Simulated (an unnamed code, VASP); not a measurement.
H2Rh in VASP and in the unnamed code

Contents of INCAR:

```
PREC = Accurate
ENCUT = 620
EDIFF = 1E-7
ISMEAR = 0
SIGMA = 0.1
LREAL = False
LASPH = True
NELM = 120
ALGO = Normal
ISIF = 3
LWAVE = False
LCHARG = False
GGA = PE
IBRION = 2
NSW = 100
EDIFFG = -0.01
GGA_COMPAT = False
NELMIN = 4
```

KPOINTS

```
regular mesh
0
Gamma
  18 18 4
```

Contents of POSCAR:

```
H2Rh
1.0
    2.7052491462      0.0000000000      0.0000000000
   -1.3526245731      2.3428144842      0.0000000000
    0.0000000000      0.0000000000      9.5822574962
H Rh
4 2
Direct
    0.3333333333      0.6666666667      0.6473247628
    0.6666666667      0.3333333333      0.1473247628
    0.3333333333      0.6666666667      0.8526752372
    0.6666666667      0.3333333333      0.3526752372
    0.3333333333      0.6666666667      0.2500000000
    0.6666666667      0.3333333333      0.7500000000
```

Input for the unnamed code:

```yaml
crystal:
  lattice:
    - [2.7052491462, 0.0, 0.0]
    - [-1.3526245731, 2.3428144842, 0.0]
    - [0.0, 0.0, 9.5822574962]
  atoms:
    - { symbol: H, position: [0.3333333333, 0.6666666667, 0.6473247628] }
    - { symbol: H, position: [0.6666666667, 0.3333333333, 0.1473247628] }
    - { symbol: H, position: [0.3333333333, 0.6666666667, 0.8526752372] }
    - { symbol: H, position: [0.6666666667, 0.3333333333, 0.3526752372] }
    - { symbol: Rh, position: [0.3333333333, 0.6666666667, 0.25] }
    - { symbol: Rh, position: [0.6666666667, 0.3333333333, 0.75] }
basis:
  ecutwfc: 420
kpoints:
  mp_grid: { grid: [18, 18, 4] }
hamiltonian:
  xc: pbe
scf:
  occupations: { method: gaussian, width: 0.1 }
output:
  forces: true
  stress: true
  eigenvalues: true
relax:
  adjacent_minimum: "off"
  f_tol: 0.01
  max_steps: 80
  cell: { stress_tol: 0.05 }
```

Alike in both runs: task relaxation of cell and atoms; functional PBE; k mesh 18 × 18 × 4; occupations gaussian, width 0.1 eV; no spin polarisation.

```csv
,VASP,unnamed code
version,VASP 6.6.1,unnamed code
potentials or method,"VASP PAW PBE potentials, release 64 (H, Rh_sv_GW)","scalar-relativistic, plane waves, PAW"
plane-wave cutoff (eV),620,420
valence electrons in the cell,38,38
```

```tsv
	VASP	unnamed code	unnamed code less VASP
gap on the k mesh at the Fermi level, each at its own relaxed structure (eV)	none	none	-
relaxed volume (Å³/atom)	10.11	10.62	+0.503
relaxed length of the cell vector where the two differ most in proportion (Å)	9.552	10.020	+0.4680
```

A gap of «none» marks a metal or a gap that the smearing closes.

Cost of the runs:

|  | VASP | unnamed code |
| --- | --- | --- |
| wall time | not given | 81 s |
| run on | 1 core | 1 thread |
| processor | Intel Xeon 6975P-C (Granite Rapids) | Arm Neoverse V2 |
| launch command | `mpirun -np 1 vasp_std > vasp.out` | `dft run input.yaml --threads 1 --pin off --max-ram 2560MiB --backend cpu --events-out ev --progress --plain --runs-dir out` |

Each run was timed once on a host shared with other jobs, which can slow it. The unnamed code's time covers its whole relaxation, of 10 steps. The unnamed code was a development build.
